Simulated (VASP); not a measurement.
Ca: single point with PBE

Crystal: Ca.

```
CELL_PARAMETERS angstrom
0.00000 2.76000 2.76000
2.76000 0.00000 2.76000
2.76000 2.76000 0.00000
ATOMIC_POSITIONS crystal
Ca 0.00000 0.00000 0.00000
```

```
Program             : VASP 6.6.1
Task                : single point
Functional          : PBE
Potentials or basis : VASP PAW PBE potentials, release 64 (Ca_sv)
Cutoff              : 500 eV
k mesh              : 12 × 12 × 12
Occupations         : fermi-dirac, width 0.1 eV
Spin                : no spin polarisation
```

```json
{
 "Pressure": "0.1 GPa",
 "Band gap on the k mesh": "zero (bands 5 and 6 overlap by 0.36 eV)"
}
```

Levels at points of the mesh, in eV from the Fermi level:
| k point | band 2 | band 3 | band 4 | band 5 | band 6 | band 7 | band 8 | band 9 |
| --- | --- | --- | --- | --- | --- | --- | --- | --- |
| (0.00, 0.00, 0.00) | -22.92 | -22.92 | -22.92 | -4.03 | 2.35 | 2.35 | 2.35 | 3.42 |
| (0.50, 0.00, 0.00) | -23.06 | -22.94 | -22.94 | -0.99 | -0.16 | 2.23 | 2.23 | 4.11 |
| (0.50, 0.50, 0.00) | -23.05 | -22.97 | -22.97 | -0.46 | 0.58 | 0.97 | 4.10 | 4.29 |

It took 26 s on 1 thread of Intel Xeon 8481C, with other jobs on the host, peak memory 0.17 GiB.
